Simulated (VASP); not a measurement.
# W (Im-3m) in VASP: relaxation of cell and atoms with PBE

Aim: the relaxation of cell and atoms of W with PBE.

All numbers are computed with VASP 6.6.1; they aren't measurements. Logs are shortened: lines on timing, memory, paths and dates and some standing lists are left out, and cuts for length are marked.

### 1 The cell of the first run

Symmetry: Im-3m, No. 229, cubic system. The conventional cell has a = 3.185 Å, b = 3.185 Å, c = 3.185 Å, α = 90.00°, β = 90.00°, γ = 90.00°. Within 3.6 Å of W (site symmetry m-3m) lie 14 W at 2.76 to 3.19 Å.

### 2 Relaxation of cell and atoms, PBE

Contents of INCAR:

```
SYSTEM = W
PREC     = Accurate       ! precision mode
ENCUT    = 500            ! plane-wave cutoff, eV
EDIFF    = 1E-7           ! SCF threshold, eV
ISMEAR   = 0              ! smearing method
SIGMA    = 0.1            ! smearing width, eV
LREAL    = .False.        ! projectors in reciprocal space
LASPH    = .True.         ! aspherical terms in the spheres
NELM     = 120            ! most SCF steps
ALGO     = Normal         ! electronic algorithm
ISIF     = 3              ! what is computed and relaxed
LWAVE    = .False.        ! write WAVECAR
LCHARG   = .False.        ! write CHGCAR
GGA      = PE             ! functional
IBRION   = 2              ! ionic algorithm
NSW      = 100            ! ionic steps
EDIFFG   = -0.002         ! ionic threshold
GGA_COMPAT= .False.      
NELMIN   = 4
```

Contents of KPOINTS:

```
Automatic mesh
0
Gamma
  18 18 18
  0 0 0
```

Contents of POSCAR:

```
W
1.0
   -1.5926102181      1.5926102181      1.5926102181
    1.5926102181     -1.5926102181      1.5926102181
    1.5926102181      1.5926102181     -1.5926102181
W
1
Direct
    0.0000000000      0.0000000000      0.0000000000
```

Potentials or basis: VASP PAW PBE potentials, release 64 (W_sv).

Launch:

```console
> cat potpaw_PBE.64/W_sv/POTCAR > POTCAR
> mpirun -np 1 vasp_std > vasp.out
```

OUTCAR:

```text
SYSTEM = W
   PREC = Accurate
   ENCUT = 500
   EDIFF = 1E-7
   ISMEAR = 0
   LREAL = .False.
   LASPH = .True.
   NELM = 120
   ISIF = 3
   GGA = PE
   IBRION = 2
   NSW = 100
   EDIFFG = -0.002
   NELMIN = 4

 ion  position               nearest neighbor table
   1  0.000  0.000  0.000-

  LATTYP: Found a body centered cubic cell.
 ALAT       =     3.1852204362

  Lattice vectors:

 A1 = (  -1.5926102181,   1.5926102181,   1.5926102181)
 A2 = (   1.5926102181,  -1.5926102181,   1.5926102181)
 A3 = (   1.5926102181,   1.5926102181,  -1.5926102181)

Analysis of symmetry for initial positions (statically):
=====================================================================
 Subroutine PRICEL returns:
 Original cell was already a primitive cell.

 Routine SETGRP: Setting up the symmetry group for a
 body centered cubic supercell.

 Subroutine GETGRP returns: Found 48 space group operations
 (whereof 48 operations were pure point group operations)
 out of a pool of 48 trial point group operations.

The static configuration has the point symmetry O_h .

Analysis of symmetry for dynamics (positions and initial velocities):
=====================================================================
 Subroutine PRICEL returns:
 Original cell was already a primitive cell.

 Routine SETGRP: Setting up the symmetry group for a
 body centered cubic supercell.

 Subroutine GETGRP returns: Found 48 space group operations
 (whereof 48 operations were pure point group operations)
 out of a pool of 48 trial point group operations.

The dynamic configuration has the point symmetry O_h .

 Subroutine INISYM returns: Found 48 space group operations
 (whereof 48 operations are pure point group operations),
 and found     1 'primitive' translations

----------------------------------------------------------------------------------------

                                     Primitive cell

  volume of cell :      16.1580

  direct lattice vectors                    reciprocal lattice vectors
    -1.592610218  1.592610218  1.592610218     0.000000000  0.313950014  0.313950014
     1.592610218 -1.592610218  1.592610218     0.313950014  0.000000000  0.313950014
     1.592610218  1.592610218 -1.592610218     0.313950014  0.313950014  0.000000000

  length of vectors
     2.758481814  2.758481814  2.758481814     0.443992367  0.443992367  0.443992367

  position of ions in fractional coordinates (direct lattice)
     0.000000000  0.000000000  0.000000000

  ion indices of the primitive-cell ions
   primitive index   ion index
                 1           1
[... 81 lines left out ...]
   TEBEG  =    0.0;   TEEND  =   0.0 temperature during run
   PSTRESS=    0.0 pullay stress
   NELECT =      14.0000    total number of electrons
   NUPDOWN=      -1.0000    fix difference up-down
   EMIN   =  10.00;   EMAX   =-10.00  energy-range for DOS
   EFERMI =   0.00;   METHOD = LEGACY
   ISMEAR =     0;   SIGMA  =   0.10  broadening in eV -4-tet -1-fermi 0-gaus
   EFERMI_NEDOS =   21; number of points for ismear=-14 and -15
   IALGO  =     38    algorithm
   IMIX   =      4    mixing-type and parameters
     AMIX     =   0.40;   BMIX     =  1.00
     AMIX_MAG =   1.60;   BMIX_MAG =  1.00
  volume/ion in A,a.u.               =      16.16       109.04
  Fermi-wavevector in a.u.,A,eV,Ry     =   1.560707  2.949308 33.141153  2.435806
  Thomas-Fermi vector in A             =   2.663879
   LORBIT       =      0    0 simple, 1 ext, 2 COOP (PROOUT), +10 PAW based schemes
   GGA     = PE    functional components
   LHFCALC =     F    Hartree Fock is set to
   AEXX    =    0.0000 exact exchange contribution
   IVDW    =     0    specifies the selected vdW correction
   LEPSILON=     F    determine dielectric tensor
   LRPA    =     F    only Hartree local field effects (RPA)
 conjugate gradient relaxation of ions
 non-spin polarized calculation
 Gauss-broadening in eV      SIGMA  =   0.10
  energy-cutoff  :      500.00
  volume of cell :       16.16
 maximum number of plane-waves:       426
   NGX =  9   NGY =  9   NGZ =  9

 number of electron      14.0000000 magnetization

 Free energy of the ion-electron system (eV)
  ---------------------------------------------------
  ext. energy  EPLUGINS =         0.00000000
  ---------------------------------------------------
  free energy    TOTEN  =       -12.95112726 eV

  energy without entropy =      -12.94754525  energy(sigma->0) =      -12.94933626

 E-fermi :  11.1673     XC(G=0): -13.5320

 val. band max:       11.1630869430   @ k =  -0.2778   0.3333   0.2222
 cond. band min:      11.1794846461   @ k =   0.5000   0.5000   0.2222
 fundamental gap:      0.0163977030
 Fermi energy:        11.1672623164

 k-point     1 :       0.0000    0.0000    0.0000
  band No.  band energies     occupation
      1     -63.0353      2.00000
      2     -26.6253      2.00000
      3     -26.6253      2.00000
      4     -26.6253      2.00000
      5       1.6373      2.00000
      6       9.9737      2.00000
      7       9.9737      2.00000
      8       9.9737      2.00000
      9      13.3868      0.00000
     10      13.3868      0.00000
     11      25.6412      0.00000
[... 309 lines left out ...]
 k-point    24 :       0.3889    0.1111   -0.0000
  band No.  band energies     occupation
      1     -62.9122      2.00000
      2     -27.7594      2.00000
      3     -27.0520      2.00000
      4     -26.6848      2.00000
      5       5.4428      2.00000
      6       7.8406      2.00000
      7      10.5529      2.00000
      8      13.1525      0.00000
      9      14.4438      0.00000
     10      17.4308      0.00000
     11      21.8223      0.00000

 [... further k-points ...]

------------------------ aborting loop because EDIFF is reached ----------------------------------------

  FORCE on cell =-STRESS in cart. coord.  units (eV):
  Direction    XX          YY          ZZ          XY          YZ          ZX
  --------------------------------------------------------------------------------------
  -------------------------------------------------------------------------------------
  Total        0.0012919      0.0012919      0.0012919      0.0000000      0.0000000     -0.0000000
  in kB        0.1281047      0.1281047      0.1281047      0.0000000      0.0000000     -0.0000000
  external PRESSURE =       0.1281047 kB  Pullay stress =       0.0000000 kB

 VOLUME and BASIS-vectors are now :
 -----------------------------------------------------------------------------
  energy-cutoff  :      500.00
  volume of cell :       16.16
      direct lattice vectors                 reciprocal lattice vectors
    -1.592610218  1.592610218  1.592610218     0.000000000  0.313950014  0.313950014
     1.592610218 -1.592610218  1.592610218     0.313950014  0.000000000  0.313950014
     1.592610218  1.592610218 -1.592610218     0.313950014  0.313950014  0.000000000

 POSITION                                       TOTAL-FORCE (eV/Angst)
 -----------------------------------------------------------------------------------
      0.00000      0.00000      0.00000        -0.000000     -0.000000      0.000000
 -----------------------------------------------------------------------------------
    total drift:                                0.000000     -0.000000      0.000000

  FREE ENERGIE OF THE ION-ELECTRON SYSTEM (eV)
  ---------------------------------------------------
  free  energy   TOTEN  =       -12.9511272602 eV

  energy  without entropy=      -12.9475452550  energy(sigma->0) =      -12.94933626

 reached required accuracy - stopping structural energy minimisation
```

Run time: 20 s. Hardware: 1 thread of Intel Xeon 8481C, shared host; peak memory 0.15 GiB.

Results:

| Property | Result |
| --- | --- |
| Free energy | -12.9511 eV |
| Pressure after relaxing | 0.0 GPa |
| Band gap on the k mesh | zero (bands 7 and 8 overlap by 6.23 eV) |

Final structure:
```cif
data_structure
_symmetry_space_group_name_H-M 'P 1'
_symmetry_Int_Tables_number 1
_cell_length_a 2.7585
_cell_length_b 2.7585
_cell_length_c 2.7585
_cell_angle_alpha 109.471
_cell_angle_beta 109.471
_cell_angle_gamma 109.471
_cell_volume 16.16
loop_
_atom_site_label
_atom_site_type_symbol
_atom_site_fract_x
_atom_site_fract_y
_atom_site_fract_z
_atom_site_occupancy
W1 W 0.00000 0.00000 0.00000 1
```

Levels at points of the mesh, in eV from the Fermi level:
```tsv
k point	band 4	band 5	band 6	band 7	band 8	band 9	band 10	band 11
(0.00, 0.00, 0.00)	-37.79	-9.53	-1.19	-1.19	-1.19	2.22	2.22	14.47
(0.50, 0.00, 0.00)	-37.80	-6.15	-3.47	0.61	2.10	3.06	5.99	10.78
(0.50, 0.50, 0.50)	-38.64	-5.68	-5.68	5.03	5.03	5.03	8.10	8.10
```

Caveat: spin-orbit coupling is left out, which moves the levels of the heavy elements.
